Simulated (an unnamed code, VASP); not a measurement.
# Two plane-wave programs on HfO2

INCAR

```
SYSTEM = HfO2
ALGO     = Normal         ! electronic algorithm
EDIFF    = 1E-6           ! SCF threshold, eV
ENCUT    = 520            ! plane-wave cutoff, eV
GGA      = PE             ! functional
ISIF     = 2              ! what is computed and relaxed
ISMEAR   = 0              ! smearing method
LASPH    = .TRUE.         ! aspherical terms in the spheres
LCHARG   = .FALSE.        ! write CHGCAR
LREAL    = .FALSE.        ! projectors in reciprocal space
LWAVE    = .FALSE.        ! write WAVECAR
NBANDS   = 31             ! bands
NELM     = 80             ! most SCF steps
PREC     = Accurate       ! precision mode
SIGMA    = 0.05           ! smearing width, eV
```

File KPOINTS:

```
k-points
0
G
  6 6 6
  0 0 0
```

POSCAR

```
HfO2
1.0
    3.5580193300      0.0000000000      0.0000000000
    0.0000000000      3.5580193300      0.0000000000
    0.0000000000      0.0000000000      5.1718612100
Hf O
2 4
Direct
    0.4268522076      0.5000000000      0.5288506422
    0.0000000000      0.0000000000      0.0000000000
    0.0000000000      0.5000000000      0.6972078800
    0.5000000000      0.0000000000      0.8027921200
    0.5000000000      0.0000000000      0.3027921200
    0.0000000000      0.5000000000      0.1972078800
```

Input for the unnamed code:

```yaml
crystal:
  lattice:
    - [3.55801933, 0.0, 0.0]
    - [0.0, 3.55801933, 0.0]
    - [0.0, 0.0, 5.17186121]
  atoms:
    - { symbol: Hf, position: [0.4268522076, 0.5, 0.5288506422] }
    - { symbol: Hf, position: [0.0, 0.0, 0.0] }
    - { symbol: O, position: [0.0, 0.5, 0.69720788] }
    - { symbol: O, position: [0.5, 0.0, 0.80279212] }
    - { symbol: O, position: [0.5, 0.0, 0.30279212] }
    - { symbol: O, position: [0.0, 0.5, 0.19720788] }
basis:
  ecutwfc: 420
kpoints:
  mp_grid: { grid: [6, 6, 6] }
hamiltonian:
  xc: pbe
scf:
  occupations: { method: gaussian, width: 0.05 }
output:
  forces: true
  stress: true
  eigenvalues: true
```

Alike in both runs: task single point; functional PBE; k mesh 6 × 6 × 6; occupations gaussian, width 0.05 eV; no spin polarisation.

|  | VASP | unnamed code |
| --- | --- | --- |
| version | VASP 6.6.1 | unnamed code |
| potentials or method | VASP PAW PBE potentials, release 64 (Hf_pv, O) | scalar-relativistic, plane waves, PAW |
| plane-wave cutoff (eV) | 520 | 420 |
| valence electrons in the cell | 44 | 76 |

```tsv
	VASP	unnamed code	unnamed code less VASP
gap on the k mesh at the Fermi level (eV)	4.12	4.14	+0.025
least direct gap on the mesh (eV)	4.19	4.21	+0.024
pressure (GPa)	14.8	18.0	+3.26
traceless stress, the component that is largest in VASP (GPa)	15.79	15.74	-0.048
rms of the force components (eV/Å)	2.820	2.823	+0.0022
```

Atom by atom the forces differ by 0.022 eV/Å (rms over components). With one functional, cell and mesh, what is left measures potentials, basis and numerics. VASP's potentials hold 44 valence electrons a cell and the unnamed code's 76, so a difference there can come from the potentials and not from the codes.

Spin-orbit coupling is off throughout.

Time and hardware:

|  | unnamed code | VASP |
| --- | --- | --- |
| wall time | 21 s | not given |
| run on | 2 threads | 1 core |
| processor | Intel Xeon at 2.5 GHz (Skylake/Cascade Lake) | Intel Xeon Platinum 8488C (Sapphire Rapids) |
| launch command | `dft run input.yaml --threads 2 --pin off --max-ram 5120MiB --backend cpu --events-out ev --progress --plain --runs-dir out` | `mpirun -np 1 vasp_std > vasp.out` |

Each time is that of a single run on a host shared with other jobs, which can slow it. A time includes anything else that the run computed. The unnamed code was a development build. These times show the scale of the cost.
